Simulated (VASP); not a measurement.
Sr2SO, 4 atoms in the cell. Symmetry: R-3m, No. 166, trigonal system. Conventional cell: a = 3.862 Å, b = 3.862 Å, c = 19.170 Å, α = 90.00°, β = 90.00°, γ = 120.00°. Within 3.5 Å of O (site symmetry -3m) lie 6 Sr at 2.63 Å. Within 3.9 Å of S (site symmetry -3m) lie 6 Sr at 2.87 Å and 6 S at 3.86 Å and 6 O at 3.90 Å. Within 3.6 Å of Sr (site symmetry 3m) lie 3 O at 2.63 Å and 3 S at 2.87 Å and 3 Sr at 3.56 Å. 

| Item | Value |
| --- | --- |
| Program | VASP 6.6.1 |
| Task | single point |
| Functional | r2SCAN |
| Potentials or basis | VASP PAW PBE potentials, release 64 (O, S, Sr_sv) |
| Cutoff | 520 eV |
| k mesh | 6 × 6 × 6 |
| Occupations | gaussian, width 0.01 eV |
| Spin | no spin polarisation |
| Dipole correction | no |
| Further INCAR settings | ALGO = Normal; EDIFF = 1e-06; NBANDS = 24 |

Potentials or basis: VASP PAW PBE potentials, release 64 (O, S, Sr_sv).

Run with:

```bash
$ cat potpaw_PBE.64/O/POTCAR potpaw_PBE.64/S/POTCAR potpaw_PBE.64/Sr_sv/POTCAR > POTCAR
$ cp INCAR.step1 INCAR
$ mpirun -np 1 vasp_std > vasp.out
$ cp INCAR.step2 INCAR
$ mpirun -np 1 vasp_std > vasp.out
```

Hardware: 1 thread of Intel(R) Xeon(R) 6975P-C (Granite Rapids) (shared host).

Question: Estimate the wall time of this run.

Answer: It took 6 min on 1 thread of Intel(R) Xeon(R) 6975P-C (Granite Rapids), with other jobs on the host, peak memory 0.42 GiB. Counts: k points 32.
